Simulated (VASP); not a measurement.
A run of VASP 6.6.1 is set up as follows.

Contents of INCAR:

```
SYSTEM = InP
PREC = Accurate
ENCUT = 500
EDIFF = 1E-6
ISMEAR = 0
SIGMA = 0.01
LREAL = .False.
LASPH = .True.
NELM = 120
ALGO = Normal
ISIF = 2
LWAVE = .False.
LCHARG = .False.
GGA = PE
NBANDS = 26
GGA_COMPAT = .False.
```

Contents of KPOINTS:

```
Automatic mesh
0
Gamma
  4 2 4
  0 0 0
```

POSCAR

```
InP
1.0
    4.2025037959      0.0000000000      0.0000000000
    0.0000000000      5.9432378641      0.0000000000
    0.0000000000      0.0000000000      4.2209767365
In P
2 2
Direct
    0.0000000000      0.0003882950      0.0000000000
    0.5000000000      0.5003882950      0.5000000000
    0.0000000000      0.2496117050      0.5000000000
    0.5000000000      0.7496117050      0.0000000000
```

Potentials or basis: VASP PAW PBE potentials, release 64 (In_d, P).

Command:

```bash
$ cat potpaw_PBE.64/In_d/POTCAR potpaw_PBE.64/P/POTCAR > POTCAR
$ mpirun -np 1 vasp_std > vasp.out
```

(1) Predict the band gap on the k mesh.

(2) Predict the pressure.

(3) Predict the largest force.

## Answers

(1) 0.44 eV.

(2) 0.1 GPa.

(3) 0.003 eV/Å.

Caveat: the k points lie up to 0.53 Å⁻¹ apart; semilocal functionals underestimate gaps, and a narrow one can read as zero; spin-orbit coupling is left out, which moves the levels of the heavy elements.

Run time: the PBE single point behind this (4 atoms in its input) took 58 s of wall time on one MPI rank of Intel Xeon 8481C. The host was shared, so the time is rough.
